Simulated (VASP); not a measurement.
# MgSe (sol) (F-43m) in VASP: notebook

The runs below take MgSe (sol) through single point, with PBEsol.

Program: VASP 6.6.1. These are calculated values, not measurements. Logs are shortened: lines on timing, memory, paths and dates and some standing lists are left out, and cuts for length are marked.

### Step 1. The cell of the first run

The structure is cubic, space group F-43m (No. 216). The conventional cell has a = 5.937 Å, b = 5.937 Å, c = 5.937 Å, α = 90.00°, β = 90.00°, γ = 90.00°. Mg (site symmetry -43m) has 4 Se at 2.57 Å within 3.4 Å. Se (site symmetry -43m) has 4 Mg at 2.57 Å within 3.4 Å.

### Step 2. Single point, PBEsol

Input file INCAR:

```
PREC = Accurate ; ENCUT = 600
EDIFF = 1E-6 ; ISMEAR = 0
SIGMA = 0.02 ; LREAL = False
LASPH = True ; NELM = 120
ALGO = Normal ; ISIF = 2
LWAVE = False ; LCHARG = False
GGA = PS ; NBANDS = 11
GGA_COMPAT = False
```

Input file KPOINTS:

```
Automatic mesh
0
Gamma
  8 8 8
```

Input file POSCAR:

```
MgSe
1.0
    0.0000000000      2.9684194929      2.9684194929
    2.9684194929      0.0000000000      2.9684194929
    2.9684194929      2.9684194929      0.0000000000
Mg Se
1 1
Direct
    0.0000000000      0.0000000000      0.0000000000
    0.2500000000      0.2500000000      0.2500000000
```

Potentials or basis: VASP PAW PBE potentials, release 64 (Mg, Se).

Run with:

```
cat potpaw_PBE.64/Mg/POTCAR potpaw_PBE.64/Se/POTCAR > POTCAR
mpirun -np 1 vasp_std > vasp.out
```

OUTCAR:

```text
PREC = Accurate
   ENCUT = 600
   EDIFF = 1E-6
   ISMEAR = 0
   LREAL = False
   LASPH = True
   NELM = 120
   ISIF = 2
   GGA = PS

 ion  position               nearest neighbor table
   1  0.000  0.000  0.000-   2 2.57   2 2.57   2 2.57   2 2.57
   2  0.250  0.250  0.250-   1 2.57   1 2.57   1 2.57   1 2.57

  LATTYP: Found a face centered cubic cell.
 ALAT       =     5.9368389858

  Lattice vectors:

 A1 = (   0.0000000000,   2.9684194929,   2.9684194929)
 A2 = (   2.9684194929,   0.0000000000,   2.9684194929)
 A3 = (   2.9684194929,   2.9684194929,   0.0000000000)

Analysis of symmetry for initial positions (statically):
=====================================================================
 Subroutine PRICEL returns:
 Original cell was already a primitive cell.

 Routine SETGRP: Setting up the symmetry group for a
 face centered cubic supercell.

 Subroutine GETGRP returns: Found 24 space group operations
 (whereof 24 operations were pure point group operations)
 out of a pool of 48 trial point group operations.

The static configuration has the point symmetry T_d .

Analysis of symmetry for dynamics (positions and initial velocities):
=====================================================================
 Subroutine PRICEL returns:
 Original cell was already a primitive cell.

 Routine SETGRP: Setting up the symmetry group for a
 face centered cubic supercell.

 Subroutine GETGRP returns: Found 24 space group operations
 (whereof 24 operations were pure point group operations)
 out of a pool of 48 trial point group operations.

The dynamic configuration has the point symmetry T_d .

 Subroutine INISYM returns: Found 24 space group operations
 (whereof 24 operations are pure point group operations),
 and found     1 'primitive' translations

----------------------------------------------------------------------------------------

                                     Primitive cell

  volume of cell :      52.3125

  direct lattice vectors                    reciprocal lattice vectors
     0.000000000  2.968419493  2.968419493    -0.168439805  0.168439805  0.168439805
     2.968419493  0.000000000  2.968419493     0.168439805 -0.168439805  0.168439805
     2.968419493  2.968419493  0.000000000     0.168439805  0.168439805 -0.168439805

  length of vectors
     4.197979106  4.197979106  4.197979106     0.291746300  0.291746300  0.291746300

  position of ions in fractional coordinates (direct lattice)
[... 82 lines left out ...]
   NSW    =      0    number of steps for IOM
   IBRION =     -1    ionic relax: 0-MD 1-quasi-New 2-CG
   NFREE  =      0    steps in history (QN), initial steepest desc. (CG)
   ISIF   =      2    stress and relaxation
   ISYM   =      2    0-nonsym 1-usesym 2-fastsym
   POTIM  = 0.5000    time-step for ionic-motion
   TEBEG  =    0.0;   TEEND  =   0.0 temperature during run
   PSTRESS=    0.0 pullay stress
   NELECT =       8.0000    total number of electrons
   NUPDOWN=      -1.0000    fix difference up-down
   EMIN   =  10.00;   EMAX   =-10.00  energy-range for DOS
   EFERMI =   0.00;   METHOD = LEGACY
   ISMEAR =     0;   SIGMA  =   0.02  broadening in eV -4-tet -1-fermi 0-gaus
   EFERMI_NEDOS =   21; number of points for ismear=-14 and -15
   IALGO  =     38    algorithm
   IMIX   =      4    mixing-type and parameters
     AMIX     =   0.40;   BMIX     =  1.00
     AMIX_MAG =   1.60;   BMIX_MAG =  1.00
  volume/ion in A,a.u.               =      26.16       176.51
  Fermi-wavevector in a.u.,A,eV,Ry     =   0.875460  1.654379 10.427912  0.766430
  Thomas-Fermi vector in A             =   1.995134
   LORBIT       =      0    0 simple, 1 ext, 2 COOP (PROOUT), +10 PAW based schemes
   GGA     = PS    functional components
   LHFCALC =     F    Hartree Fock is set to
   AEXX    =    0.0000 exact exchange contribution
   IVDW    =     0    specifies the selected vdW correction
   LEPSILON=     F    determine dielectric tensor
   LRPA    =     F    only Hartree local field effects (RPA)
 non-spin polarized calculation
 Gauss-broadening in eV      SIGMA  =   0.02
  energy-cutoff  :      600.00
  volume of cell :       52.31
 maximum number of plane-waves:      1807
 NGX is ok and might be reduce to    36
   NGX = 17   NGY = 17   NGZ = 17

 number of electron       8.0000000 magnetization

 Free energy of the ion-electron system (eV)
  ---------------------------------------------------
  ext. energy  EPLUGINS =         0.00000000
  ---------------------------------------------------
  free energy    TOTEN  =        -8.00604602 eV

  energy without entropy =       -8.00604602  energy(sigma->0) =       -8.00604602

 E-fermi :   0.7134     XC(G=0):  -8.3733

 val. band max:        0.6100248574   @ k =   0.0000   0.0000   0.0000
 cond. band min:       3.1325482248   @ k =   0.0000   0.0000   0.0000
 fundamental gap:      2.5225233673
 Fermi energy:         0.7133849449

 k-point     1 :       0.0000    0.0000    0.0000
  band No.  band energies     occupation
      1     -11.0302      2.00000
      2       0.6100      2.00000
      3       0.6100      2.00000
      4       0.6100      2.00000
      5       3.1325      0.00000
      6       7.6794      0.00000
      7       7.6794      0.00000
      8       7.6794      0.00000
      9      10.8692      0.00000
     10      10.8692      0.00000
     11      12.1810      0.00000
[... 309 lines left out ...]
 k-point    24 :      -0.3750    0.2500    0.1250
  band No.  band energies     occupation
      1     -10.3694      2.00000
      2      -2.3166      2.00000
      3      -0.8065      2.00000
      4      -0.1093      2.00000
      5       5.9562      0.00000
      6       6.3335      0.00000
      7       8.6523      0.00000
      8       8.8736      0.00000
      9      10.8106      0.00000
     10      12.4276      0.00000
     11      14.0035      0.00000

 [... further k-points ...]
[... 5 lines left out ...]
  --------------------------------------------------------------------------------------
  -------------------------------------------------------------------------------------
  Total        0.0011327      0.0011327      0.0011327      0.0000000     -0.0000000     -0.0000000
  in kB        0.0346916      0.0346916      0.0346916      0.0000000     -0.0000000     -0.0000000
  external PRESSURE =       0.0346916 kB  Pullay stress =       0.0000000 kB

 VOLUME and BASIS-vectors are now :
 -----------------------------------------------------------------------------
  energy-cutoff  :      600.00
  volume of cell :       52.31
      direct lattice vectors                 reciprocal lattice vectors
     0.000000000  2.968419493  2.968419493    -0.168439805  0.168439805  0.168439805
     2.968419493  0.000000000  2.968419493     0.168439805 -0.168439805  0.168439805
     2.968419493  2.968419493  0.000000000     0.168439805  0.168439805 -0.168439805

 POSITION                                       TOTAL-FORCE (eV/Angst)
 -----------------------------------------------------------------------------------
      0.00000      0.00000      0.00000         0.000000      0.000000      0.000000
      1.48421      1.48421      1.48421        -0.000000     -0.000000     -0.000000
 -----------------------------------------------------------------------------------
    total drift:                                0.000000      0.000000      0.000000

  FREE ENERGIE OF THE ION-ELECTRON SYSTEM (eV)
  ---------------------------------------------------
  free  energy   TOTEN  =        -8.0060460218 eV

  energy  without entropy=       -8.0060460218  energy(sigma->0) =       -8.00604602
```

OSZICAR:

```text
N       E                     dE             d eps       ncg     rms          rms(c)
DAV:   1     0.274945315345E+02    0.27495E+02   -0.35279E+03   638   0.640E+02
DAV:   2    -0.631902357430E+01   -0.33814E+02   -0.31971E+02   802   0.944E+01
DAV:   3    -0.835327128994E+01   -0.20342E+01   -0.20316E+01   789   0.266E+01
DAV:   4    -0.836817081480E+01   -0.14900E-01   -0.14899E-01   739   0.270E+00
DAV:   5    -0.836828964165E+01   -0.11883E-03   -0.11883E-03   766   0.242E-01    0.292E+00
DAV:   6    -0.804691491292E+01    0.32137E+00   -0.65163E-01   683   0.282E+00    0.174E+00
DAV:   7    -0.800495521284E+01    0.41960E-01   -0.23840E-01   734   0.181E+00    0.951E-01
DAV:   8    -0.800628406714E+01   -0.13289E-02   -0.10500E-02   719   0.518E-01    0.340E-01
DAV:   9    -0.800600952350E+01    0.27454E-03   -0.59193E-04   737   0.113E-01    0.171E-01
DAV:  10    -0.800604435762E+01   -0.34834E-04   -0.34891E-04   731   0.761E-02    0.198E-02
DAV:  11    -0.800604550724E+01   -0.11496E-05   -0.22541E-05   749   0.193E-02    0.191E-02
DAV:  12    -0.800604602184E+01   -0.51460E-06   -0.14581E-06   740   0.582E-03
   1 F= -.80060460E+01 E0= -.80060460E+01  d E =-.166357E-15
```

It took 17 s on 1 thread of Intel Xeon Platinum 8488C (Sapphire Rapids), shared host; peak memory 0.21 GiB.

What came out:

```
Free energy            : -8.0060 eV
Pressure               : 0.0 GPa
Band gap on the k mesh : 2.52 eV, direct
```

Caveat: the PAW data sets were made with another functional, which shifts forces and pressure a little.

### Step 3. Single point, PBEsol

Input file INCAR:

```
SYSTEM = MgSe
PREC     = Accurate       ! precision mode
ENCUT    = 600            ! plane-wave cutoff, eV
EDIFF    = 1E-6           ! SCF threshold, eV
ISMEAR   = 0              ! smearing method
SIGMA    = 0.02           ! smearing width, eV
LREAL    = .False.        ! projectors in reciprocal space
LASPH    = .True.         ! aspherical terms in the spheres
NELM     = 120            ! most SCF steps
ALGO     = Normal         ! electronic algorithm
ISIF     = 2              ! what is computed and relaxed
LWAVE    = .False.        ! write WAVECAR
LCHARG   = .False.        ! write CHGCAR
GGA      = PS             ! functional
NBANDS   = 11             ! bands
GGA_COMPAT= .False.
```

Input file KPOINTS:

```
regular mesh
0
Gamma
  8 8 8
  0 0 0
```

POSCAR is that of step 2.

Potentials or basis: VASP PAW PBE potentials, release 64 (Mg, Se).

Run with:

```
cat potpaw_PBE.64/Mg/POTCAR potpaw_PBE.64/Se/POTCAR > POTCAR
mpirun -np 1 vasp_std > vasp.out
```

Wall time 18 s (1 thread of Intel Xeon Platinum 8488C (Sapphire Rapids), shared host); peak memory 0.21 GiB.

The run converged. Its results:

* Free energy: -8.0060 eV
* Pressure: 0.0 GPa
* Band gap on the k mesh: 2.52 eV, direct

Levels at points of the mesh, in eV from the valence-band top:
```csv
k point,band 2,band 3,band 4,band 5,band 6,band 7
"(0.00, 0.00, 0.00)",0.00,0.00,0.00,2.52,7.07,7.07
"(0.50, 0.00, 0.00)",-3.26,-0.37,-0.37,4.15,6.86,6.86
"(0.50, 0.50, 0.00)",-2.98,-1.13,-1.13,3.28,4.82,10.64
```

Caveat: the PAW data sets were made with another functional, which shifts forces and pressure a little.
